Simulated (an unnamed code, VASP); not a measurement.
## Te in VASP and in the unnamed code

```
Te
1.0
     4.06103    0.00000    0.00000
    -2.03051    3.51695    0.00000
     0.00000    0.00000    8.76991
Te
2
Cartesian
  0.0000 2.3446 4.4481
  2.0305 1.1723 4.3218
```

Alike in both runs: task relaxation of cell and atoms; functional PBE; k mesh 6 × 6 × 2; occupations gaussian, width 0.1 eV; no spin polarisation.

|  | VASP | unnamed code |
| --- | --- | --- |
| version | VASP 6.6.1 | unnamed code |
| potentials or method | VASP PAW PBE potentials, release 64 (Te), cutoff 600 eV | scalar-relativistic, plane waves, PAW |
| valence electrons in the cell | 12 | 32 |

The unnamed code gave:

```
gap on the k mesh at the Fermi level, each at its own relaxed structure (eV) : none
relaxed volume (Å³/atom)                                                     : 68.27
relaxed cell length with the largest relative difference (Å)                 : 6.530
```

Q: What did VASP give for the same quantities?

A: gap on the k mesh at the Fermi level, each at its own relaxed structure (eV): none; relaxed volume (Å³/atom): 94.84; relaxed cell length with the largest relative difference (Å): 9.003.

A gap of «none» marks a metal or a gap that the smearing closes. One of these differences is far larger than is usual between the two programs; its cause wasn't traced. VASP's potentials hold 12 valence electrons a cell and the unnamed code's 32, so a difference there can come from the potentials and not from the codes.

Neither program's run includes spin-orbit coupling. Noted on VASP's run: the volume moved by over 15 %.

Cost of the runs:

|  | VASP | unnamed code |
| --- | --- | --- |
| wall time | not given | 62 s |
| run on | 1 core | 1 thread |
| processor | Intel Xeon 6975P-C (Granite Rapids) | Arm Neoverse N1 |
| launch command | `mpirun -np 1 vasp_std > vasp.out` | `dft run input.yaml --threads 1 --pin off --max-ram 2560MiB --backend cpu --events-out ev --progress --plain --runs-dir out` |

Each run was timed once on a host shared with other jobs, which can slow it. The unnamed code's time covers its whole relaxation, of 14 steps. The unnamed code was a development build.
